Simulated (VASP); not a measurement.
A run of VASP 6.6.1 is set up as follows.

The input INCAR:

```
SYSTEM = TiHg2
  PREC = Accurate
  ENCUT = 500
  EDIFF = 1E-6
  ISMEAR = 0
  SIGMA = 0.1
  LREAL = .FALSE.
  LASPH = .TRUE.
  NELM = 120
  ALGO = Normal
  ISIF = 2
  LWAVE = .FALSE.
  LCHARG = .FALSE.
  GGA = PE
  NBANDS = 25
  GGA_COMPAT = .FALSE.
```

Contents of KPOINTS:

```
Automatic mesh
0
G
  6 6 6
  0 0 0
```

File POSCAR:

```
TiHg2
1.0
    0.0000000000      3.1633531805      3.1633531805
    3.1633531805      0.0000000000      3.1633531805
    3.1633531805      3.1633531805      0.0000000000
Ti Hg
1 2
Direct
    0.0000000000      0.0000000000      0.0000000000
    0.2500000000      0.2500000000      0.2500000000
    0.7500000000      0.7500000000      0.7500000000
```

Potentials or basis: VASP PAW PBE potentials, release 64 (Ti_sv, Hg).

Command:

```console
$ cat potpaw_PBE.64/Ti_sv/POTCAR potpaw_PBE.64/Hg/POTCAR > POTCAR
$ mpirun -np 1 vasp_std > vasp.out
```

Question: Predict the pressure.

Answer: 8.3 GPa.

Question: What does it give for the band gap on the k mesh?

Answer: Zero (bands 18 and 19 overlap by 0.66 eV).

Caveat: the cell stands under pressure; spin-orbit coupling is left out, which moves the levels of the heavy elements.

The PBE single point behind this (3 atoms in its input) needed 19 s of wall time on one MPI rank of Intel Xeon 8481C. The host was shared with other jobs.
